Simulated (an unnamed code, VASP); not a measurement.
# Cu: VASP beside the unnamed code

POSCAR

```
Cu
1.0
   -1.4476911077      1.4476911077      1.3693140242
    1.4476911077     -1.4476911077      1.3693140242
    1.4476911077      1.4476911077     -1.3693140242
Cu
1
Direct
    0.0000000000      0.0000000000      0.0000000000
```

Contents of INCAR.step1:

```
PREC = Accurate
ENCUT = 520
ISMEAR = 0
SIGMA = 0.1
LREAL = False
LASPH = True
NELM = 100
NBANDS = 12
GGA = PE
ALGO = Normal
EDIFF = 1E-4
LWAVE = True
LCHARG = False
```

The input INCAR.step2:

```
PREC = Accurate
ENCUT = 520
EDIFF = 1E-6
ISMEAR = 0
SIGMA = 0.1
LREAL = False
LASPH = True
NELM = 100
ALGO = Normal
ISIF = 2
LWAVE = False
LCHARG = False
METAGGA = R2SCAN
LMIXTAU = True
NBANDS = 12
ISTART = 1
```

KPOINTS

```
Automatic mesh
0
Gamma
  20 20 20
```

Input for the unnamed code:

```yaml
crystal:
  lattice:
    - [-1.4476911059, 1.4476911059, 1.3693140264]
    - [1.4476911059, -1.4476911059, 1.3693140264]
    - [1.4476911059, 1.4476911059, -1.3693140264]
  atoms:
    - { symbol: Cu, position: [0.0, 0.0, 0.0] }
basis:
  ecutwfc: 500
kpoints:
  mp_grid: { grid: [20, 20, 20] }
  band_path:
    path:
      - [[0.0, 0.0, 0.0], [0.0, 0.0, 0.5], [-0.5, 0.5, 0.5], [0.0, 0.0, 0.0], [0.47366308, 0.47366308, -0.47366308]]
      - [[-0.47366308, 0.52633692, 0.47366308], [-0.5, 0.5, 0.5]]
      - [[0.0, 0.0, 0.5], [0.25, 0.25, 0.25], [0.0, 0.5, 0.0], [0.0, 0.0, 0.0]]
    npoints: 14
hamiltonian:
  xc: r2scan
scf:
  occupations: { method: gaussian, width: 0.1 }
output:
  forces: true
  stress: true
  eigenvalues: true
  populations: true
  dos: { projected: true, de: 0.02, nscf_kmesh: { grid: [30, 30, 30] } }
  bader: true
```

Alike in both runs: task single point; functional r2SCAN; k mesh 20 × 20 × 20; occupations gaussian, width 0.1 eV; no spin polarisation.

```csv
,VASP,unnamed code
version,VASP 6.6.1,unnamed code
potentials or method,"VASP PAW PBE potentials, release 64 (Cu)","scalar-relativistic, plane waves, PAW"
plane-wave cutoff (eV),520,500
valence electrons in the cell,11,19
```

```tsv
	VASP	unnamed code	unnamed code less VASP
gap on the k mesh at the Fermi level (eV)	none	none	-
pressure (GPa)	0.7	0.0	-0.66
traceless stress, the component that is largest in VASP (GPa)	-0.08	-0.02	+0.058
```

VASP's potentials were made for PBE, not for r2SCAN. A gap of «none» marks a metal or a gap that the smearing closes. VASP's potentials hold 11 valence electrons a cell and the unnamed code's 19, so a difference there can come from the potentials and not from the codes.

How long it took:

|  | VASP | unnamed code |
| --- | --- | --- |
| wall time | not given | 22 s |
| run on | 1 core | 1 thread |
| processor | Intel Xeon 8259CL | Intel Xeon 6975P-C (Granite Rapids) |
| launch command | `mpirun -np 1 vasp_std > vasp.out` | `dft run input.yaml --threads 1 --pin off --max-ram 2560MiB --backend cpu --events-out ev --progress --plain --runs-dir out` |

Each time is that of a single run on a host shared with other jobs, which can slow it. A time includes anything else that the run computed. The unnamed code was a development build. These times show the scale of the cost.
